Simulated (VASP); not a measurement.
**Bi2Se3: single point with PBEsol**

Crystal: Bi2Se3.

```
CELL_PARAMETERS angstrom
2.07150 1.19598 9.54533
-2.07150 1.19598 9.54533
0.00000 -2.39196 9.54533
ATOMIC_POSITIONS crystal
Bi 0.40080 0.40080 0.40080
Bi 0.59920 0.59920 0.59920
Se 0.00000 0.00000 0.00000
Se 0.21170 0.21170 0.21170
Se 0.78830 0.78830 0.78830
```

```
Program                : VASP 6.6.1
Task                   : single point
Functional             : PBEsol
Potentials or basis    : VASP PAW PBE potentials, release 64 (Bi_d, Se)
Cutoff                 : 500 eV
k mesh                 : 6 × 6 × 6
Occupations            : gaussian, width 0.1 eV
Spin                   : no spin polarisation
Dipole correction      : no
Further INCAR settings : ALGO = Normal; EDIFF = 1e-06; NBANDS = 32
```

- Pressure: -0.3 GPa
- Largest force: 0.192 eV/Å
- Band gap on the k mesh: 0.14 eV

Forces on the atoms (eV/Å):
```
Bi   0.000  0.000 -0.192
Bi   0.000  0.000  0.192
Se   0.000  0.000  0.000
Se   0.000  0.000 -0.097
Se   0.000  0.000  0.097
```

Levels at points of the mesh, in eV from the valence-band top:
```tsv
k point	band 20	band 21	band 22	band 23	band 24	band 25	band 26	band 27	band 28	band 29
(0.00, 0.00, 0.00)	-1.87	-1.87	-1.20	-1.20	0.00	0.14	1.36	1.36	2.08	2.70
(0.50, 0.00, 0.00)	-3.03	-3.02	-2.17	-1.22	-0.56	0.78	1.90	2.90	3.13	3.99
(0.50, 0.50, 0.00)	-2.59	-1.91	-1.90	-1.63	-1.01	1.29	1.91	2.58	2.95	3.50
(0.50, 0.50, 0.50)	-1.63	-1.58	-1.37	-1.37	-0.47	0.58	1.68	1.68	2.01	2.35
```

It took 10 min on 1 thread of Intel(R) Xeon(R) Processor (Emerald Rapids), on a shared host, peak memory 0.74 GiB.

Caveat: the PAW data sets were made with another functional, which shifts forces and pressure a little; spin-orbit coupling is left out, which moves the levels of the heavy elements. A k mesh can miss the band edges.
